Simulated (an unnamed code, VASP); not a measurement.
# P: VASP beside the unnamed code

```
P
1.0
     1.65500   -5.25000    0.00000
     1.65500    5.25000    0.00000
     0.00000    0.00000    4.38000
P
4
Cartesian
  1.6550 4.2210 3.9858
  1.6550 -1.0290 2.5842
  1.6550 -4.2210 0.3942
  1.6550 1.0290 1.7958
```

Alike in both runs: task relaxation of cell and atoms; functional PBE; k mesh 6 × 6 × 4; occupations fermi-dirac, width 0.05 eV; no spin polarisation.

```csv
,VASP,unnamed code
version,VASP 6.6.1,unnamed code
potentials or method,"VASP PAW PBE potentials, release 64 (P)","plane waves (420 eV) with PAW, scalar-relativistic"
plane-wave cutoff (eV),600,420
valence electrons in the cell,20,20
```

```csv
,VASP,unnamed code,unnamed code less VASP
relaxed volume (Å³/atom),21.24,21.18,-0.061
relaxed length of the cell vector where the two differ most in proportion (Å),5.874,5.855,-0.0182
```
